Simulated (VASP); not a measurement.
Tc: single point with PBE

Crystal: Tc.

```
Tc
1.0
     2.79374    0.00000    0.00000
    -1.39687    2.41945    0.00000
     0.00000    0.00000    4.48426
Tc
2
Direct
  0.33333 0.66667 0.25000
  0.66667 0.33333 0.75000
```

* Program: VASP 6.6.1
* Task: single point
* Functional: PBE
* Potentials or basis: VASP PAW PBE potentials, release 64 (Tc_pv)
* Cutoff: 520 eV
* k mesh: 17 × 17 × 9
* Occupations: fermi-dirac, width 0.08 eV
* Spin: no spin polarisation

```yaml
Pressure: -13.5 GPa
Band_gap_on_the_k_mesh: zero (bands 13 and 14 overlap by 2.79 eV)
```

Stress tensor (GPa, compression positive):
```
-13.02   0.00   0.00
  0.00 -13.02   0.00
  0.00   0.00 -14.35
```

Levels at points of the mesh, in eV from the Fermi level:
```tsv
k point	band 9	band 10	band 11	band 12	band 13	band 14	band 15	band 16	band 17	band 18
(0.00, 0.00, 0.00)	-1.40	-1.40	-1.35	-0.75	-0.75	-0.09	-0.09	1.53	2.34	2.34
```

It took 26 s on 1 thread of Intel(R) Xeon(R) 6975P-C (Granite Rapids) (shared host), peak memory 0.2 GiB.

Caveat: the cell stands under tension.
